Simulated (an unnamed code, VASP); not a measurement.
# MoW14 in VASP and in the unnamed code

```
W Mo
1.0
     6.32000    0.00000    0.00000
     0.00000    6.32000    0.00000
     0.00000    0.00000    6.32000
W Mo
14 1
Cartesian
  0.0166 0.0166 0.0157
  3.1456 0.0139 0.0144
  0.0139 3.1456 0.0144
  0.0146 0.0146 3.1454
  3.1443 0.0166 3.1434
  4.7390 1.5819 1.5781
  0.0166 3.1443 3.1434
  1.5819 4.7390 1.5781
  1.5819 1.5819 4.7410
  3.1456 3.1456 3.1461
  4.7386 4.7386 1.5798
  4.7386 1.5802 4.7414
  1.5802 4.7386 4.7414
  4.7382 4.7382 4.7418
  3.1445 3.1445 0.0155
```

Alike in both runs: functional PBE; k mesh 3 × 3 × 3; occupations gaussian, width 0.1 eV; no spin polarisation.

The unnamed code relaxed the structure, and its values are those at the end. VASP's run is a single point on that final structure, the one shown.

```csv
,VASP,unnamed code
version,VASP 6.6.1,unnamed code
potentials or method,"VASP PAW PBE potentials, release 64 (W_sv, Mo_sv)","scalar-relativistic, plane waves, PAW"
plane-wave cutoff (eV),520,420
valence electrons in the cell,210,210
```

```csv
,VASP,unnamed code,unnamed code less VASP
rms of the force components (eV/Å),0.010,0.007,-0.0025
```

The functional is the same, so the differences come from potentials, cutoffs and numerics.

Spin-orbit coupling is off throughout.

Time and hardware:

|  | VASP | unnamed code |
| --- | --- | --- |
| wall time | not given | 14 s |
| run on | 1 core | 4 threads |
| processor | AMD EPYC (Zen 3) | Arm Neoverse V1 |
| launch command | `mpirun -np 1 vasp_std > vasp.out` | `dft run input.yaml --threads 4 --pin off --max-ram 10240MiB --backend cpu --events-out ev --progress --plain --runs-dir out` |

Each time is that of a single run on a shared host, so it is rough. The unnamed code's time covers its whole relaxation, of 3 steps. The unnamed code was a development build. These times show the scale of the cost.
